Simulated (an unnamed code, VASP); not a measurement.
**SnO: VASP beside the unnamed code**

Contents of INCAR:

```
PREC = Accurate
ENCUT = 520
EDIFF = 1E-7
ISMEAR = 0
SIGMA = 0.15
LREAL = False
LASPH = True
NELM = 60
ALGO = Fast
ISIF = 2
LWAVE = False
LCHARG = False
GGA = PS
NBANDS = 28
```

Contents of KPOINTS:

```
Automatic mesh
0
Gamma
  12 12 10
```

Contents of POSCAR:

```
SnO
1.0
    3.7186046182      0.0000000000      0.0000000000
    0.0000000000      3.7186046182      0.0000000000
    0.0000000000      0.0000000000      5.5689822762
Sn O
2 2
Direct
    0.0000000000      0.5000000000      0.2425296443
    0.5000000000      0.0000000000      0.7574703557
    0.0000000000      0.0000000000      0.0000000000
    0.5000000000      0.5000000000      0.0000000000
```

Input for the unnamed code:

```yaml
crystal:
  lattice:
    - [3.7186046182, 0.0, 0.0]
    - [0.0, 3.7186046182, 0.0]
    - [0.0, 0.0, 5.5689822762]
  atoms:
    - { symbol: Sn, position: [0.0, 0.5, 0.2425296443] }
    - { symbol: Sn, position: [0.5, 0.0, 0.7574703557] }
    - { symbol: O, position: [0.0, 0.0, 0.0] }
    - { symbol: O, position: [0.5, 0.5, 0.0] }
basis:
  ecutwfc: 520.0
kpoints:
  mp_grid: { grid: [12, 12, 10] }
hamiltonian:
  xc: pbesol
scf:
  occupations: { method: gaussian, width: 0.15 }
output:
  forces: true
  stress: true
  eigenvalues: true
```

Alike in both runs: task single point; functional PBEsol; k mesh 12 × 12 × 10; occupations gaussian, width 0.15 eV; no spin polarisation.

```csv
,VASP,unnamed code
version,VASP 6.6.1,unnamed code
potentials or method,"VASP PAW PBE potentials, release 64 (Sn_d, O)","scalar-relativistic, plane waves, PAW"
plane-wave cutoff (eV),520,520
valence electrons in the cell,40,40
```

|  | VASP | unnamed code | unnamed code less VASP |
| --- | --- | --- | --- |
| gap on the k mesh at the Fermi level (eV) | none | none | - |
| pressure (GPa) | -7.1 | -7.3 | -0.15 |
| traceless stress, the component that is largest in VASP (GPa) | -9.73 | -9.78 | -0.047 |
| rms of the force components (eV/Å) | 1.103 | 1.128 | +0.0254 |

VASP's potentials were made for PBE, not for PBEsol. Atom by atom the forces differ by 0.025 eV/Å (rms over components). A gap of «none» marks a metal or a gap that the smearing closes.

Cost of the runs:

|  | VASP | unnamed code |
| --- | --- | --- |
| wall time | not given | 22 s |
| run on | 1 core | 1 thread |
| processor | virtual AMD Turin | Intel Xeon Platinum 8259CL (Skylake/Cascade Lake) |
| launch command | `mpirun -np 1 vasp_std > vasp.out` | `dft run input.yaml --threads 1 --pin off --max-ram 2048MiB --backend cpu --events-out ev --progress --plain --runs-dir out` |

Each time is that of a single run on a host shared with other jobs, which can slow it. A time includes anything else that the run computed. The unnamed code was a development build. These times show the scale of the cost.
